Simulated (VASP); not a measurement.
# B15N16 (a cell with a defect) in VASP: settings compared

The runs below take B15N16 (a cell with a defect) through single point, with LDA, PBE.

Program: VASP 6.6.1. These are calculated values, not measurements. Logs are shortened: lines on timing, memory, paths and dates and some standing lists are left out, and cuts for length are marked.

## (1) The cell of the first run

The cell holds a defect, 31 atoms: a = 6.277 Å, b = 6.277 Å, c = 6.277 Å, α = 109.47°, β = 109.47°, γ = 109.47°.

## (2) Single point, LDA

Contents of INCAR:

```
PREC = Accurate ; ENCUT = 520
EDIFF = 1E-6 ; ISMEAR = -1
SIGMA = 0.01 ; LREAL = Auto
LASPH = T ; NELM = 120
ALGO = Normal ; ISIF = 2
LWAVE = F ; LCHARG = T
LELF = T ; LVHAR = T
NBANDS = 84 ; NELECT = 128.0
GGA_COMPAT = F
```

Contents of KPOINTS:

```
Automatic mesh
0
Gamma
  1 1 1
  0.25 0.25 0.25
```

Contents of POSCAR:

```
B15N16
1.0
   -3.6241103800      3.6241103800     -3.6241103800
    3.6241103800      3.6241103800      3.6241103800
    3.6241103800     -3.6241103800     -3.6241103800
B N
15 16
Direct
   -0.0020138200     -0.0020996700      0.0059237600
    0.0099514300      0.2508461200      0.7528022600
    0.0099494800      0.5037978700      0.4998554700
   -0.0020080300      0.7569257000      0.2469133400
    0.2509355500      0.0098660500      0.7528016100
    0.2509313900      0.5037922400      0.2588715900
    0.2509352900      0.7508468900     -0.0001441000
    0.5038753300      0.0098645400      0.4998596600
    0.5038833500      0.2508447900      0.2588770500
    0.4919170400      0.4918247300     -0.0062112900
    0.4919106700      0.7447646300      0.7408314400
    0.7570112100     -0.0020964200      0.2469168900
    0.7509304600      0.2508439100     -0.0001479900
    0.7448610900      0.4918298400      0.7408422100
    0.7509293800      0.7508415700      0.4998541900
   -0.0237196600     -0.0238063800      0.2252026100
   -0.0018385000      0.2508455800      0.0030813900
    0.0069380000      0.5036177300      0.7526283500
   -0.0018401300      0.7540686300      0.4998532000
    0.2509344000     -0.0019226700      0.0030860800
    0.2509337300      0.2508443100      0.7745018700
    0.2509285400      0.5254907400      0.4998507000
    0.2509254500      0.7540735000      0.2470823500
    0.5036999000      0.0068420200      0.7526239600
    0.5255859500      0.2508475000      0.4998566200
    0.5037049600      0.5036174200      0.2558511500
    0.4949333600      0.7476179700     -0.0033739400
    0.7541591000     -0.0019281200      0.4998549900
    0.7541622000      0.2508467400      0.2470845000
    0.7477002100      0.4948427300     -0.0033795300
    0.7477029800      0.7476166500      0.7438547300
```

Potentials or basis: VASP PAW LDA potentials, release 64 (B, N).

Started as:

```bash
> cat potpaw_LDA.64/B/POTCAR potpaw_LDA.64/N/POTCAR > POTCAR
> mpirun -np 1 vasp_std > vasp.out
```

OUTCAR:

```text
PREC = Accurate
   ENCUT = 520
   EDIFF = 1E-6
   ISMEAR = -1
   LREAL = Auto
   LASPH = T
   NELM = 120
   ISIF = 2
   NELECT = 128.0

 ion  position               nearest neighbor table
   1  0.998  0.998  0.006-  16 1.47  17 1.59  20 1.59  31 1.60
   2  0.010  0.251  0.753-  21 1.47  18 1.59  28 1.59  17 1.60
   3  0.010  0.504  0.500-  22 1.47  29 1.59  18 1.59  19 1.60
   4  0.998  0.757  0.247-  16 1.47  23 1.59  19 1.59  30 1.60
   5  0.251  0.010  0.753-  21 1.47  24 1.59  19 1.59  20 1.60
   6  0.251  0.504  0.259-  22 1.47  17 1.59  26 1.59  23 1.60
   7  0.251  0.751  1.000-  27 1.55  18 1.55  20 1.55  23 1.55
   8  0.504  0.010  0.500-  25 1.47  24 1.59  23 1.59  28 1.60
   9  0.504  0.251  0.259-  25 1.47  20 1.59  26 1.59  29 1.60
  10  0.492  0.492  0.994-  21 1.47  30 1.59  27 1.59  26 1.60
  11  0.492  0.745  0.741-  22 1.47  31 1.59  27 1.59  24 1.60
  12  0.757  0.998  0.247-  16 1.47  28 1.59  29 1.59  27 1.60
  13  0.751  0.251  1.000-  30 1.55  24 1.55  17 1.55  29 1.55
  14  0.745  0.492  0.741-  25 1.47  30 1.59  31 1.59  18 1.60
  15  0.751  0.751  0.500-  26 1.55  31 1.55  28 1.55  19 1.55
  16  0.976  0.976  0.225-   4 1.47  12 1.47   1 1.47
  17  0.998  0.251  0.003-  13 1.55   1 1.59   6 1.59   2 1.60
  18  0.007  0.504  0.753-   7 1.55   2 1.59   3 1.59  14 1.60
  19  0.998  0.754  0.500-  15 1.55   4 1.59   5 1.59   3 1.60
  20  0.251  0.998  0.003-   7 1.55   1 1.59   9 1.59   5 1.60
  21  0.251  0.251  0.775-   5 1.47   2 1.47  10 1.47
  22  0.251  0.525  0.500-  11 1.47   6 1.47   3 1.47
  23  0.251  0.754  0.247-   7 1.55   4 1.59   8 1.59   6 1.60
  24  0.504  0.007  0.753-  13 1.55   8 1.59   5 1.59  11 1.60
  25  0.526  0.251  0.500-   9 1.47   8 1.47  14 1.47
  26  0.504  0.504  0.256-  15 1.55   6 1.59   9 1.59  10 1.60
  27  0.495  0.748  0.997-   7 1.55  11 1.59  10 1.59  12 1.60
  28  0.754  0.998  0.500-  15 1.55  12 1.59   2 1.59   8 1.60
  29  0.754  0.251  0.247-  13 1.55   3 1.59  12 1.59   9 1.60
  30  0.748  0.495  0.997-  13 1.55  14 1.59  10 1.59   4 1.60
  31  0.748  0.748  0.744-  15 1.55  11 1.59  14 1.59   1 1.60

  LATTYP: Found a body centered cubic cell.
 ALAT       =     7.2482207600

  Lattice vectors:

 A1 = (  -3.6241103800,   3.6241103800,  -3.6241103800)
 A2 = (   3.6241103800,   3.6241103800,   3.6241103800)
 A3 = (   3.6241103800,  -3.6241103800,  -3.6241103800)

Analysis of symmetry for initial positions (statically):
=====================================================================
 Subroutine PRICEL returns:
 Original cell was already a primitive cell.

 Routine SETGRP: Setting up the symmetry group for a
 body centered cubic supercell.

 Subroutine GETGRP returns: Found  1 space group operations
 (whereof  1 operations were pure point group operations)
 out of a pool of 48 trial point group operations.

The static configuration has the point symmetry C_1 .

Analysis of symmetry for dynamics (positions and initial velocities):
=====================================================================
 Subroutine PRICEL returns:
 Original cell was already a primitive cell.

 Routine SETGRP: Setting up the symmetry group for a
 body centered cubic supercell.

 Subroutine GETGRP returns: Found  1 space group operations
 (whereof  1 operations were pure point group operations)
 out of a pool of 48 trial point group operations.

The dynamic configuration has the point symmetry C_1 .

 Subroutine INISYM returns: Found  1 space group operations
 (whereof  1 operations are pure point group operations),
 and found     1 'primitive' translations

----------------------------------------------------------------------------------------

                                     Primitive cell

  volume of cell :     190.3988

  direct lattice vectors                    reciprocal lattice vectors
    -3.624110380  3.624110380 -3.624110380     0.000000000  0.137964893 -0.137964893
     3.624110380  3.624110380  3.624110380     0.137964893  0.137964893  0.000000000
[... 47 lines left out ...]
   TEBEG  =    0.0;   TEEND  =   0.0 temperature during run
   PSTRESS=    0.0 pullay stress
   NELECT =     128.0000    total number of electrons
   NUPDOWN=      -1.0000    fix difference up-down
   EMIN   =  10.00;   EMAX   =-10.00  energy-range for DOS
   EFERMI =   0.00;   METHOD = LEGACY
   ISMEAR =    -1;   SIGMA  =   0.01  broadening in eV -4-tet -1-fermi 0-gaus
   EFERMI_NEDOS =   21; number of points for ismear=-14 and -15
   IALGO  =     38    algorithm
   IMIX   =      4    mixing-type and parameters
     AMIX     =   0.40;   BMIX     =  1.00
     AMIX_MAG =   1.60;   BMIX_MAG =  1.00
  volume/ion in A,a.u.               =       6.14        41.45
  Fermi-wavevector in a.u.,A,eV,Ry     =   1.434135  2.710122 27.983695  2.056744
  Thomas-Fermi vector in A             =   2.553577
   LORBIT       =      0    0 simple, 1 ext, 2 COOP (PROOUT), +10 PAW based schemes
   GGA     = CA    functional components
   LHFCALC =     F    Hartree Fock is set to
   AEXX    =    0.0000 exact exchange contribution
   IVDW    =     0    specifies the selected vdW correction
   LEPSILON=     F    determine dielectric tensor
   LRPA    =     F    only Hartree local field effects (RPA)
 non-spin polarized calculation
  energy-cutoff  :      520.00
  volume of cell :      190.40
 maximum number of plane-waves:      5072
 NGX is ok and might be reduce to    48
   NGX = 23   NGY = 23   NGZ = 23

 number of electron     127.9999998 magnetization

 Free energy of the ion-electron system (eV)
  ---------------------------------------------------
  ext. energy  EPLUGINS =         0.00000000
  ---------------------------------------------------
  free energy    TOTEN  =      -270.45440872 eV

  energy without entropy =     -270.45440872  energy(sigma->0) =     -270.45440872

 E-fermi :   8.2514     XC(G=0): -13.0063

 val. band max:        7.9616494623   @ k =   0.2500   0.2500   0.2500
 cond. band min:      13.9517669861   @ k =   0.2500   0.2500   0.2500
 fundamental gap:      5.9901175238
 Fermi energy:         8.2513696963

 k-point     1 :       0.2500    0.2500    0.2500
  band No.  band energies     occupation
      1     -11.8839      2.00000
      2     -11.8839      2.00000
      3     -11.8838      2.00000
      4     -11.0727      2.00000
      5      -8.7191      2.00000
      6      -8.7191      2.00000
[... 68 lines left out ...]
     75      14.7292      0.00000
     76      15.2875      0.00000
 [bands above 76 left out]

------------------------ aborting loop because EDIFF is reached ----------------------------------------

  FORCE on cell =-STRESS in cart. coord.  units (eV):
  Direction    XX          YY          ZZ          XY          YZ          ZX
  --------------------------------------------------------------------------------------
  -------------------------------------------------------------------------------------
  Total       27.1617884     27.1561655     27.1632462      0.0008087     -0.0008978      0.0002803
  in kB      228.5623552    228.5150400    228.5746225      0.0068052     -0.0075552      0.0023590
  external PRESSURE =     228.5506725 kB  Pullay stress =       0.0000000 kB

 VOLUME and BASIS-vectors are now :
 -----------------------------------------------------------------------------
  energy-cutoff  :      520.00
  volume of cell :      190.40
      direct lattice vectors                 reciprocal lattice vectors
    -3.624110380  3.624110380 -3.624110380     0.000000000  0.137964893 -0.137964893
     3.624110380  3.624110380  3.624110380     0.137964893  0.137964893  0.000000000
     3.624110380 -3.624110380 -3.624110380     0.137964893  0.000000000 -0.137964893

 POSITION                                       TOTAL-FORCE (eV/Angst)
 -----------------------------------------------------------------------------------
      0.02116      7.21184     -0.02178         0.008508      0.021963     -0.008516
      3.60127     -1.78308     -1.85521        -0.008956      0.009367      0.021351
      3.60129      0.05035     -0.02177        -0.009769     -0.022428     -0.009230
      0.02119      5.46517     -1.76849         0.007309      0.008112     -0.021272
      1.85457     -1.78306     -3.60190        -0.021365      0.008754      0.008496
      1.85457      1.79702     -0.02178        -0.021566     -0.008401     -0.008340
[... 23 lines left out ...]
      2.69548      0.89125     -4.52825        -0.000131      0.000065     -0.016092
      2.69550      2.72339     -2.69612        -0.000868      0.014795      0.000519
 -----------------------------------------------------------------------------------
    total drift:                                0.000476     -0.005737     -0.000164

  FREE ENERGIE OF THE ION-ELECTRON SYSTEM (eV)
  ---------------------------------------------------
  free  energy   TOTEN  =      -270.4544087189 eV

  energy  without entropy=     -270.4544087189  energy(sigma->0) =     -270.45440872
```

Run time: 42 s. Hardware: 1 thread of Intel Xeon 8481C, shared host; peak memory 0.25 GiB.

Results:

* Free energy: -270.4544 eV
* Largest force: 0.264 eV/Å

Forces on the atoms (eV/Å):
```
B    0.009  0.022 -0.009
B   -0.009  0.009  0.021
B   -0.010 -0.022 -0.009
B    0.007  0.008 -0.021
B   -0.021  0.009  0.008
B   -0.022 -0.008 -0.008
B    0.000 -0.002  0.000
B    0.008 -0.021  0.009
B    0.009 -0.008  0.022
B   -0.008  0.023  0.010
B   -0.008 -0.008 -0.022
B    0.021  0.009 -0.007
B    0.000 -0.002  0.000
B    0.021 -0.008  0.009
B    0.000 -0.001  0.000
N   -0.152 -0.152  0.152
N    0.001  0.000  0.015
N    0.015  0.000  0.000
N    0.002 -0.014  0.001
N   -0.015  0.000 -0.001
N    0.153 -0.153 -0.152
N    0.153  0.152  0.153
N   -0.015  0.001  0.000
N    0.000  0.001 -0.015
N   -0.153  0.152 -0.153
N    0.001  0.014 -0.001
N    0.015  0.000  0.000
N    0.000 -0.014 -0.001
N   -0.001  0.000  0.015
N    0.000  0.000 -0.016
N   -0.001  0.015  0.001
```

Caveat: the k points lie up to 1.23 Å⁻¹ apart, too coarse for converged energies, forces and pressures; the cell carries a net charge on a neutralising background, which shifts energy and pressure; the cell is charged against a uniform background, so pressure and absolute levels hang on convention.

## (3) Single point, PBE

Contents of INCAR:

```
PREC = Accurate
ENCUT = 520
EDIFF = 1E-6
ISMEAR = -1
SIGMA = 0.01
LREAL = Auto
LASPH = True
NELM = 120
ALGO = Normal
ISIF = 2
LWAVE = False
LCHARG = False
GGA = PE
NELECT = 128.0
NBANDS = 84
GGA_COMPAT = False
```

KPOINTS is that of step 2.

Contents of POSCAR:

```
B15N16
1.0
   -3.6241103800      3.6241103800     -3.6241103800
    3.6241103800      3.6241103800      3.6241103800
    3.6241103800     -3.6241103800     -3.6241103800
B N
15 16
Direct
    0.2396552282      0.2395674825      0.4924725830
   -0.0013186684      0.2515302804      0.7575667439
   -0.0013232213      0.4985881528      0.4985474532
   -0.0013232213      0.7576050981      0.2514876492
    0.2516187159     -0.0014057243      0.7575681235
    0.2396601949      0.4925204568      0.2395298181
    0.2516261660      0.7576019249     -0.0014566333
    0.4986752087     -0.0014108290      0.4985485569
    0.4926104100      0.2395735529      0.2395331292
    0.4986757605      0.4985873250     -0.0014476656
    0.5047393176      0.7456319529      0.7455922190
    0.7576916021     -0.0014144161      0.2514884770
    0.7576862215      0.2515301424     -0.0014581510
    0.7457220439      0.5046518478      0.7455951162
    0.7457308737      0.7456440938      0.5046243928
   -0.0013239111     -0.0014140022      0.2731855259
   -0.0013219796      0.2732313302     -0.0014512527
   -0.0013212898      0.5018208082      0.7457801271
   -0.0013233593      0.7458224824      0.5017805225
    0.2733204555     -0.0014088975     -0.0014495971
    0.2514432245      0.2513542372      0.7545508313
    0.2426821779      0.4953557734      0.4953163154
    0.2514440523      0.7545886337      0.2513128477
    0.5019059326     -0.0014119327      0.7457798512
    0.4954453126      0.2425958119      0.4953178330
    0.4954495895      0.4953619818      0.2425575956
    0.5018983445      0.7458159980     -0.0014562194
    0.7459084345     -0.0014148300      0.5017758317
    0.7546777590      0.2513571344      0.2513153311
    0.7459033298      0.5018105988     -0.0014577371
    0.7240461037      0.7239602895      0.7239222112
```

Potentials or basis: VASP PAW PBE potentials, release 64 (B, N).

Started as:

```bash
> cat potpaw_PBE.64/B/POTCAR potpaw_PBE.64/N/POTCAR > POTCAR
> mpirun -np 1 vasp_std > vasp.out
```

Wall time 36 s (1 thread of Intel Xeon 8481C, shared host); peak memory 0.33 GiB.

The run converged. Its results:

```yaml
Free_energy: -240.4912 eV
Largest_force: 0.025 eV/Å
```

Forces on the atoms (eV/Å):
```
B    0.005  0.023 -0.005
B   -0.022  0.005  0.007
B    0.001  0.001  0.000
B   -0.022 -0.006 -0.005
B   -0.007  0.005  0.022
B    0.004  0.004 -0.023
B   -0.004 -0.022 -0.004
B    0.000  0.001 -0.001
B    0.023  0.004 -0.004
B    0.000  0.001  0.000
B    0.024 -0.004  0.004
B    0.005 -0.006  0.022
B    0.004 -0.022  0.004
B   -0.004 -0.004 -0.024
B   -0.005  0.024  0.005
N   -0.002  0.002  0.002
N   -0.002 -0.002 -0.002
N    0.002 -0.009 -0.008
N    0.003  0.008  0.008
N    0.002 -0.002  0.002
N   -0.009 -0.002  0.009
N   -0.002  0.008 -0.007
N   -0.009 -0.009  0.003
N    0.008 -0.009 -0.002
N    0.007  0.008  0.002
N    0.008 -0.003 -0.008
N    0.008  0.004  0.008
N   -0.008  0.008 -0.003
N   -0.003 -0.009  0.009
N   -0.008  0.004 -0.008
N    0.001  0.001 -0.001
```

Levels at points of the mesh, in eV from the Fermi level:
| k point | band 61 | band 62 | band 63 | band 64 | band 65 | band 66 | band 67 | band 68 |
| --- | --- | --- | --- | --- | --- | --- | --- | --- |
| (0.25, 0.25, 0.25) | -2.61 | -0.25 | -0.25 | -0.25 | 5.87 | 5.87 | 5.87 | 6.06 |

Caveat: the k points lie up to 1.23 Å⁻¹ apart, too coarse for converged energies, forces and pressures; the cell carries a net charge on a neutralising background, which shifts energy and pressure; the cell is charged against a uniform background, so pressure and absolute levels hang on convention.

## (4) Single point, PBE, collinear spin

Contents of INCAR:

```
SYSTEM = B15N16
PREC = Accurate
ENCUT = 520
EDIFF = 1E-6
ISMEAR = -1
SIGMA = 0.01
LREAL = Auto
LASPH = .True.
NELM = 200
ALGO = Normal
ISIF = 2
LWAVE = .False.
LCHARG = .False.
ISPIN = 2
MAGMOM = 0 0 0 0 0 0 0 0 0 0 0 0 0 0 0 0.12 0.12 0.02 0.02 0.12 0.01 0.02 0.02 0.02 0.02 0.01 0.01 0.02 0.02 0.01 0.12
LORBIT = 11
NUPDOWN = 1.0
GGA = PE
NELECT = 127.0
NBANDS = 88
GGA_COMPAT = .False.
```

KPOINTS is that of step 3.

Contents of POSCAR:

```
B15N16
1.0
   -3.6241103800      3.6241103800     -3.6241103800
    3.6241103800      3.6241103800      3.6241103800
    3.6241103800     -3.6241103800     -3.6241103800
B N
15 16
Direct
    0.2442835678      0.2438427444      0.4968997121
   -0.0002705821      0.2505355387      0.7564280358
    0.0001906666      0.4997494403      0.4999863089
    0.0006970750      0.7567144680      0.2512458734
    0.2509809127     -0.0007123275      0.7563789466
    0.2433135792      0.4941286936      0.2435804231
    0.2530123410      0.7556463216     -0.0000095978
    0.5001948128     -0.0002266753      0.5000026172
    0.4945452454      0.2428893246      0.2435943248
    0.5002251681      0.4998000141      0.0000225056
    0.5059104933      0.7490197298      0.7487559503
    0.7571485570      0.0002657940      0.2512490882
    0.7561370538      0.2525829273      0.0000086432
    0.7494393206      0.5054139224      0.7487422874
    0.7474122149      0.7469840841      0.5030881534
    0.0018127447      0.0013756452      0.2752340477
   -0.0013341022      0.2734548277      0.0000191125
    0.0002883810      0.5024182630      0.7481408611
    0.0001024537      0.7478406439      0.5025522475
    0.2739169426     -0.0018251888     -0.0000404942
    0.2522461094      0.2518174345      0.7555758895
    0.2457071986      0.4970739268      0.4974065241
    0.2521395590      0.7543037321      0.2518543295
    0.5029027878     -0.0001336566      0.7481713699
    0.4975032773      0.2452337391      0.4974179404
    0.4966858087      0.4962716231      0.2444315356
    0.5037845113      0.7477772078      0.0000173347
    0.7482892533     -0.0003149889      0.5025832798
    0.7547024470      0.2516689009      0.2518122719
    0.7482033670      0.5033377452      0.0000251918
    0.7265865972      0.7261173747      0.7247357432
```

Started as:

```bash
> cat potpaw_PBE.64/B/POTCAR potpaw_PBE.64/N/POTCAR > POTCAR
> mpirun -np 1 vasp_std > vasp.out
```

Wall time 3.4 min (1 thread of Intel Xeon 8481C, shared host); peak memory 0.4 GiB.

The run converged. Its results:

```
Free energy                                           : -248.4645 eV
Largest force                                         : 0.026 eV/Å
Net moment                                            : 1.00 μB per cell
Site moments                                          : B -0.01, -0.00, +0.01, +0.00 (each value once); N +0.14, +0.02, +0.01 (each value once) μB
Valence electrons inside the program's atomic spheres : B 2.08, 2.07, 2.11, 2.12 (each value once); N 4.02, 3.98, 3.99 (each value once)
```

Forces in eV/Å, atoms in the order of the input:
```
B    0.006  0.025 -0.004
B   -0.019  0.007  0.006
B   -0.001  0.004 -0.001
B   -0.020 -0.009 -0.008
B   -0.005  0.005  0.017
B    0.008  0.007 -0.019
B   -0.003 -0.019 -0.004
B   -0.004  0.003 -0.003
B    0.014  0.007 -0.006
B   -0.004  0.001  0.000
B    0.018 -0.009  0.007
B    0.008 -0.009  0.019
B    0.005 -0.020  0.005
B   -0.005 -0.006 -0.017
B   -0.005  0.022  0.004
N   -0.005  0.002  0.006
N   -0.005 -0.007 -0.002
N    0.003 -0.002 -0.006
N    0.000  0.005  0.001
N    0.010 -0.008  0.006
N   -0.008 -0.005  0.006
N    0.005  0.005 -0.004
N   -0.009 -0.003  0.002
N    0.004 -0.002  0.001
N    0.005  0.011  0.001
N    0.006 -0.010 -0.010
N    0.003  0.001  0.008
N   -0.004  0.004  0.001
N    0.005 -0.001  0.004
N   -0.011  0.004 -0.004
N    0.007 -0.001 -0.007
```

Caveat: the k points lie up to 1.23 Å⁻¹ apart, too coarse for converged energies, forces and pressures; the cell carries a net charge on a neutralising background, which shifts energy and pressure; the cell is charged against a uniform background, so pressure and absolute levels hang on convention; the total moment is fixed, so each spin has its own Fermi level and the state may be an excited one.
